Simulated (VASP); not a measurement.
# MoH2 in VASP: single point with PBEsol

Aim: the single point of MoH2 with PBEsol.

Program: VASP 6.6.1. These are calculated values, not measurements. Logs are shortened: lines on timing, memory, paths and dates and some standing lists are left out, and cuts for length are marked.

## (1) The cell of the first run

The typed cell holds 3 atoms: a = 3.056 Å, b = 3.056 Å, c = 3.119 Å, α = 90.00°, β = 90.00°, γ = 120.00°.

## (2) Single point, PBEsol

The input, POSCAR:

```
MoH2
1.0
    3.0562592700      0.0000000000      0.0000000000
   -1.5281291300      2.6468007400      0.0000000000
    0.0000000000      0.0000000000      3.1193886100
Mo H
1 2
Direct
    0.0000000000      0.0000000000      0.0000000000
    0.3333000000      0.6667000000      0.5000000000
    0.6666000000      0.3333000000      0.5000000000
```

The input, INCAR.step1:

```
PREC = Accurate ; ENCUT = 400
EDIFF = 1E-6 ; ISMEAR = -1
SIGMA = 0.1 ; LREAL = F
LASPH = T ; NELM = 120
ALGO = Normal ; ISIF = 2
LWAVE = F ; LCHARG = T
LMAXMIX = 4 ; GGA = PS
NBANDS = 15 ; GGA_COMPAT = F
NEDOS = 2001 ; LORBIT = 11
```

The input, KPOINTS.step1:

```
Automatic mesh
0
Gamma
  13 13 11
```

The input, INCAR.step2:

```
PREC = Accurate ; ENCUT = 400
EDIFF = 1E-6 ; ISMEAR = -5
SIGMA = 0.1 ; LREAL = F
LASPH = T ; NELM = 120
ALGO = Normal ; ISIF = 2
LWAVE = F ; LCHARG = F
LMAXMIX = 4 ; GGA = PS
LORBIT = 11 ; NBANDS = 15
NEDOS = 2001 ; ICHARG = 11
GGA_COMPAT = F
```

The input, KPOINTS.step2:

```
Automatic mesh
0
Gamma
  20 20 17
```

Potentials or basis: VASP PAW PBE potentials, release 64 (Mo_sv, H).

Launch:

```console
cat potpaw_PBE.64/Mo_sv/POTCAR potpaw_PBE.64/H/POTCAR > POTCAR
cp INCAR.step1 INCAR
cp KPOINTS.step1 KPOINTS
mpirun -np 1 vasp_std > vasp.out
cp INCAR.step2 INCAR
cp KPOINTS.step2 KPOINTS
mpirun -np 1 vasp_std > vasp.out
```

OUTCAR:

```text
PREC = Accurate
   ENCUT = 400
   EDIFF = 1E-6
   ISMEAR = -5
   LREAL = F
   LASPH = T
   NELM = 120
   ISIF = 2
   GGA = PS
   LORBIT = 11
   ICHARG = 11

 ion  position               nearest neighbor table
   1  0.000  0.000  0.000-
   2  0.333  0.667  0.500-
   3  0.667  0.333  0.500-

  LATTYP: Found a hexagonal cell.
 ALAT       =     3.0562592700
 C/A-ratio  =     1.0206557541

  Lattice vectors:

 A1 = (   3.0562592700,   0.0000000000,   0.0000000000)
 A2 = (  -1.5281291300,   2.6468007400,   0.0000000000)
 A3 = (   0.0000000000,   0.0000000000,   3.1193886100)

Analysis of symmetry for initial positions (statically):
=====================================================================
 Subroutine PRICEL returns:
 Original cell was already a primitive cell.

 Routine SETGRP: Setting up the symmetry group for a
 hexagonal supercell.

 Subroutine GETGRP returns: Found  4 space group operations
 (whereof  4 operations were pure point group operations)
 out of a pool of 24 trial point group operations.

The static configuration has the point symmetry C_2v.

Analysis of symmetry for dynamics (positions and initial velocities):
=====================================================================
 Subroutine PRICEL returns:
 Original cell was already a primitive cell.

 Routine SETGRP: Setting up the symmetry group for a
 hexagonal supercell.

 Subroutine GETGRP returns: Found  4 space group operations
 (whereof  4 operations were pure point group operations)
 out of a pool of 24 trial point group operations.

The dynamic configuration has the point symmetry C_2v.

 Subroutine INISYM returns: Found  4 space group operations
 (whereof  4 operations are pure point group operations),
 and found     1 'primitive' translations

----------------------------------------------------------------------------------------

                                     Primitive cell

  volume of cell :      25.2337

  direct lattice vectors                    reciprocal lattice vectors
     3.056259270  0.000000000  0.000000000     0.327197372  0.188907245  0.000000000
    -1.528129130  2.646800740  0.000000000     0.000000000  0.377814614  0.000000000
     0.000000000  0.000000000  3.119388610     0.000000000  0.000000000  0.320575640

  length of vectors
     3.056259270  3.056261245  3.119388610     0.377814858  0.377814614  0.320575640

  position of ions in fractional coordinates (direct lattice)
     0.000000000  0.000000000  0.000000000
     0.333300000  0.666700000  0.500000000
     0.666600000  0.333300000  0.500000000

  ion indices of the primitive-cell ions
   primitive index   ion index
                 1           1
                 2           2
                 3           3

----------------------------------------------------------------------------------------

 KPOINTS: Automatic mesh

Automatic generation of k-mesh.
 Grid dimensions read from file:
 generate k-points for:   20   20   17

 Generating k-lattice:

  Cartesian coordinates                     Fractional coordinates (reciprocal lattice)
     0.016359869  0.009445362  0.000000000     0.050000000  0.000000000  0.000000000
     0.000000000  0.018890731  0.000000000     0.000000000  0.050000000  0.000000000
     0.000000000  0.000000000  0.018857391     0.000000000  0.000000000  0.058823529

  Length of vectors
     0.018890743  0.018890731  0.018857391

  Shift w.r.t. Gamma in fractional coordinates (k-lattice)
     0.000000000  0.000000000  0.000000000

 TETIRR: Found  16770 inequivalent tetrahedra from    40800

 Subroutine IBZKPT returns following result:
 ===========================================

 Found    999 irreducible k-points:

 Following reciprocal coordinates:
            Coordinates               Weight
  0.000000  0.000000  0.000000      1.000000
  0.050000  0.000000  0.000000      4.000000
  0.000000  0.050000  0.000000      2.000000
  0.100000  0.000000  0.000000      4.000000
  0.000000  0.100000  0.000000      2.000000
  0.150000  0.000000  0.000000      4.000000
[... 16 lines left out ...]
 -0.100000  0.050000  0.000000      2.000000
  0.100000  0.050000  0.000000      4.000000
 [... further k-points ...]
   k-points           NKPTS =    999   k-points in BZ     NKDIM =    999   number of bands    NBANDS=     15
   number of dos      NEDOS =   2001   number of ions     NIONS =      3
   total plane-waves  NPLWV =   8000
   dimension x,y,z NGX =    20 NGY =   20 NGZ =   20
   dimension x,y,z NGXF=    40 NGYF=   40 NGZF=   40
   ions per type =               1   2
   NGX,Y,Z   is equivalent  to a cutoff of  10.88, 10.88, 10.66 a.u.
   NGXF,Y,Z  is equivalent  to a cutoff of  21.76, 21.76, 21.32 a.u.
 SYSTEM =  unknown system
   PREC   = accura    normal or accurate (medium, high low for compatibility)
   ISTART =      0    job   : 0-new  1-cont  2-samecut
   ICHARG =     11    charge: 1-file 2-atom 10-const
   ISPIN  =      1    spin polarized calculation?
   LNONCOLLINEAR =      F non collinear calculations
   LSORBIT =      F    spin-orbit coupling
   LASPH  =      T    aspherical Exc in radial PAW
   ENCUT  =  400.0 eV  29.40 Ry    5.42 a.u.   4.98  4.98  5.09*2*pi/ulx,y,z
   NELM   =    120;   NELMIN=  2; NELMDL=  0     # of ELM steps
   EDIFF  = 0.1E-05   stopping-criterion for ELM
   LREAL  =      F    real-space projection
   EDIFFG = 0.1E-04   stopping-criterion for IOM
   NSW    =      0    number of steps for IOM
   IBRION =     -1    ionic relax: 0-MD 1-quasi-New 2-CG
   NFREE  =      0    steps in history (QN), initial steepest desc. (CG)
   ISIF   =      2    stress and relaxation
   ISYM   =      2    0-nonsym 1-usesym 2-fastsym
   POTIM  = 0.5000    time-step for ionic-motion
   TEBEG  =    0.0;   TEEND  =   0.0 temperature during run
   PSTRESS=    0.0 pullay stress
   NELECT =      16.0000    total number of electrons
   NUPDOWN=      -1.0000    fix difference up-down
   EMIN   =  10.00;   EMAX   =-10.00  energy-range for DOS
   EFERMI =   0.00;   METHOD = LEGACY
   ISMEAR =    -5;   SIGMA  =   0.10  broadening in eV -4-tet -1-fermi 0-gaus
   EFERMI_NEDOS =   21; number of points for ismear=-14 and -15
   IALGO  =     38    algorithm
   IMIX   =      4    mixing-type and parameters
     AMIX     =   0.40;   BMIX     =  1.00
     AMIX_MAG =   1.60;   BMIX_MAG =  1.00
  volume/ion in A,a.u.               =       8.41        56.76
  Fermi-wavevector in a.u.,A,eV,Ry     =   1.406440  2.657786 26.913320  1.978073
  Thomas-Fermi vector in A             =   2.528800
   LORBIT       =     11    0 simple, 1 ext, 2 COOP (PROOUT), +10 PAW based schemes
   GGA     = PS    functional components
   LHFCALC =     F    Hartree Fock is set to
   AEXX    =    0.0000 exact exchange contribution
   IVDW    =     0    specifies the selected vdW correction
   LEPSILON=     F    determine dielectric tensor
   LRPA    =     F    only Hartree local field effects (RPA)
 non-spin polarized calculation
 Fermi weights with tetrahedron method with Bloechl corrections
  energy-cutoff  :      400.00
  volume of cell :       25.23
 maximum number of plane-waves:       473

 number of electron      16.0000001 magnetization

 Free energy of the ion-electron system (eV)
  ---------------------------------------------------
  ext. energy  EPLUGINS =         0.00000000
  ---------------------------------------------------
  free energy    TOTEN  =       -16.16517086 eV

  energy without entropy =      -16.16517086  energy(sigma->0) =      -16.16517086

 E-fermi :   8.0192     XC(G=0): -12.0701

 val. band max:        8.0626213321   @ k =   0.0000   0.3500   0.2941
 cond. band min:       7.9452645163   @ k =   0.1500   0.1500   0.2941
 fundamental gap:     -0.1173568158
 Fermi energy:         8.0191501099

 k-point     1 :       0.0000    0.0000    0.0000
  band No.  band energies     occupation
      1     -53.0055      2.00000
      2     -26.9557      2.00000
      3     -26.8248      2.00000
      4     -26.8248      2.00000
      5      -2.4872      2.00000
      6       5.0096      2.00000
      7       7.1099      2.00000
      8       7.1099      2.00000
      9       9.8096      0.00000
     10       9.8096      0.00000
     11      11.6623      0.00000
     12      15.8219      0.00000
     13      16.9880      0.00000
     14      22.5519      0.00000
     15      22.5525      0.00000

 k-point     2 :       0.0500    0.0000    0.0000
  band No.  band energies     occupation
      1     -53.0041      2.00000
      2     -26.9538      2.00000
      3     -26.8372      2.00000
      4     -26.8276      2.00000
      5      -2.4275      2.00000
      6       5.0511      2.00000
      7       6.9632      2.00000
      8       7.1692      2.00000
      9       9.7046      0.00000
     10       9.7966      0.00000
     11      11.7708      0.00000
     12      15.9955      0.00000
     13      16.8435      0.00000
     14      22.1728      0.00000
     15      22.2647      0.00000
[... 365 lines left out ...]
      3     -26.8613      2.00000
      4     -26.8334      2.00000
      5      -2.3096      2.00000
      6       5.1308      2.00000
      7       6.6997      2.00000
      8       7.2877      2.00000
      9       9.5144      0.00000
     10       9.7696      0.00000
     11      11.9473      0.00000
     12      16.3223      0.00000
     13      16.5677      0.00000
     14      21.6872      0.00000
     15      21.8567      0.00000

 k-point    24 :       0.1000    0.0500    0.0000
  band No.  band energies     occupation
      1     -52.9960      2.00000
      2     -26.9452      2.00000
      3     -26.9067      2.00000
      4     -26.8447      2.00000
      5      -2.0778      2.00000
      6       5.2759      2.00000
      7       6.2624      2.00000
      8       7.5210      2.00000
      9       9.1927      0.00000
     10       9.7168      0.00000
     11      12.1809      0.00000
     12      16.0797      0.00000
     13      16.9126      0.00000
     14      21.0132      0.00000
     15      21.4524      0.00000

 [... further k-points ...]

------------------------ aborting loop because EDIFF is reached ----------------------------------------

  FORCE on cell =-STRESS in cart. coord.  units (eV):
  Direction    XX          YY          ZZ          XY          YZ          ZX
  --------------------------------------------------------------------------------------
  -------------------------------------------------------------------------------------
  Total       -5.8172358     -5.8174641     -4.4976427     -0.0000011      0.0000000      0.0000000
  in kB     -369.3569952   -369.3714907   -285.5713371     -0.0000705      0.0000000      0.0000000
  external PRESSURE =    -341.4332744 kB  Pullay stress =       0.0000000 kB

 VOLUME and BASIS-vectors are now :
 -----------------------------------------------------------------------------
  energy-cutoff  :      400.00
  volume of cell :       25.23
      direct lattice vectors                 reciprocal lattice vectors
     3.056259270  0.000000000  0.000000000     0.327197372  0.188907245  0.000000000
    -1.528129130  2.646800740  0.000000000     0.000000000  0.377814614  0.000000000
     0.000000000  0.000000000  3.119388610     0.000000000  0.000000000  0.320575640

 POSITION                                       TOTAL-FORCE (eV/Angst)
 -----------------------------------------------------------------------------------
      0.00000      0.00000      0.00000         0.000586      0.000000      0.000000
     -0.00015      1.76462      1.55969        -0.000293     -0.000089      0.000000
      1.52798      0.88218      1.55969        -0.000293      0.000089      0.000000
 -----------------------------------------------------------------------------------
    total drift:                               -0.000004     -0.000000     -0.000000

  FREE ENERGIE OF THE ION-ELECTRON SYSTEM (eV)
  ---------------------------------------------------
  free  energy   TOTEN  =       -16.1651708614 eV

  energy  without entropy=      -16.1651708614  energy(sigma->0) =      -16.16517086

 total charge

# of ion       s       p       d       tot
------------------------------------------
    1        2.253   6.098   3.819  12.170
    2        0.408   0.021   0.000   0.429
    3        0.408   0.021   0.000   0.429
--------------------------------------------------
tot          3.069   6.139   3.819  13.027
```

Run time: 3.1 min. Hardware: 1 thread of Intel Xeon 8481C, shared host; peak memory 0.37 GiB.

What came out:

- Valence electrons inside the program's atomic spheres: Mo 12.17; H 0.43

Levels at points of the mesh, in eV from the Fermi level:
```tsv
k point	band 6	band 7	band 8	band 9	band 10	band 11
(0.00, 0.00, 0.00)	-3.01	-0.91	-0.91	1.79	1.79	3.64
(0.50, 0.00, 0.00)	-5.91	-2.38	-0.78	1.29	2.55	3.98
(0.00, 0.50, 0.00)	-5.91	-2.38	-0.78	1.29	2.55	3.98
```

Caveat: the PAW data sets were made with another functional, which shifts forces and pressure a little.
